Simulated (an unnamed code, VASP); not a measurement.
**Two plane-wave programs on Ga3H**

```
CELL_PARAMETERS angstrom
3.81713 0.00000 0.00000
0.00000 3.81713 0.00000
0.00000 0.00000 3.81713
ATOMIC_POSITIONS crystal
Ga 0.00000 0.50000 0.50000
Ga 0.50000 0.00000 0.50000
Ga 0.50000 0.50000 0.00000
H 0.00000 0.00000 0.00000
```

Alike in both runs: task single point; functional r2SCAN; k mesh 7 × 7 × 7; occupations methfessel-paxton of order 1, width 0.0116 eV; no spin polarisation.

```csv
,VASP,unnamed code
version,VASP 6.6.1,unnamed code
potentials or method,"VASP PAW PBE potentials, release 64 (Ga_d, H)",PAW plane waves
plane-wave cutoff (eV),550,500
valence electrons in the cell,40,40
```

|  | VASP | unnamed code | unnamed code less VASP |
| --- | --- | --- | --- |
| pressure (GPa) | 5.1 | 5.1 | 0.00 |

VASP's potentials were made for PBE, not for r2SCAN.
